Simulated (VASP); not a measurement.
A run of VASP 6.6.1 is set up as follows.

INCAR

```
SYSTEM = HfN
PREC     = Accurate       ! precision mode
ENCUT    = 600            ! plane-wave cutoff, eV
EDIFF    = 1E-8           ! SCF threshold, eV
ISMEAR   = -1             ! smearing method
SIGMA    = 0.05           ! smearing width, eV
LREAL    = .FALSE.        ! projectors in reciprocal space
LASPH    = .TRUE.         ! aspherical terms in the spheres
NELM     = 60             ! most SCF steps
ALGO     = Normal         ! electronic algorithm
ISIF     = 3              ! what is computed and relaxed
LWAVE    = .FALSE.        ! write WAVECAR
LCHARG   = .FALSE.        ! write CHGCAR
GGA      = PS             ! functional
IBRION   = 6              ! ionic algorithm
NFREE    = 2            
POTIM    = 0.015          ! step
NSW      = 1              ! ionic steps
```

File KPOINTS:

```
Automatic mesh
0
G
  8 8 8
  0 0 0
```

POSCAR

```
HfN
1.0
    0.0000000000      2.4548220000      2.4548220000
    2.4548220000      0.0000000000      2.4548220000
    2.4548220000      2.4548220000      0.0000000000
Hf N
1 1
Direct
    0.0000000000      0.0000000000      0.0000000000
    0.2500000000      0.2500000000      0.2500000000
```

Potentials or basis: VASP PAW PBE potentials, release 64 (Hf_pv, N).

Launch:

```sh
$ cat potpaw_PBE.64/Hf_pv/POTCAR potpaw_PBE.64/N/POTCAR > POTCAR
$ mpirun -np 1 vasp_std > vasp.out
```

(1) What does it give for the elastic constants C11, C12, C44?

(2) Estimate the Voigt bulk modulus.

(3) What does it give for the highest phonon frequency at Γ?

Answers

(1) 294, 126, 99 GPa.

(2) 182 GPa.

(3) 486 cm⁻¹.

On the elastic constants: the cell is under a tension of 6.2 GPa (a pressure of −6.2 GPa), the mean of the first three numbers on the first "in kB" line of OUTCAR. By the convention of its IBRION = 6 tables, VASP leaves the pressure out of the nine constants of the upper-left block (C11, C12, …, C33). The slopes of stress against strain, which give the moduli and decide stability, include it. So 6.2 GPa was taken from those nine, and the others, such as C44, are unchanged. That makes C11 294 GPa in place of 300, and the Voigt bulk modulus 182 GPa in place of 188.

Caveat: the cell is under stress, which shifts elastic constants; the PAW data sets were made with another functional, which shifts forces and pressure a little.

Cost: the PBEsol elastic-constant run behind this (2 atoms in its input) needed 14 min of wall time on one MPI rank of Intel Xeon 8259CL. The host was shared, so the time is rough.
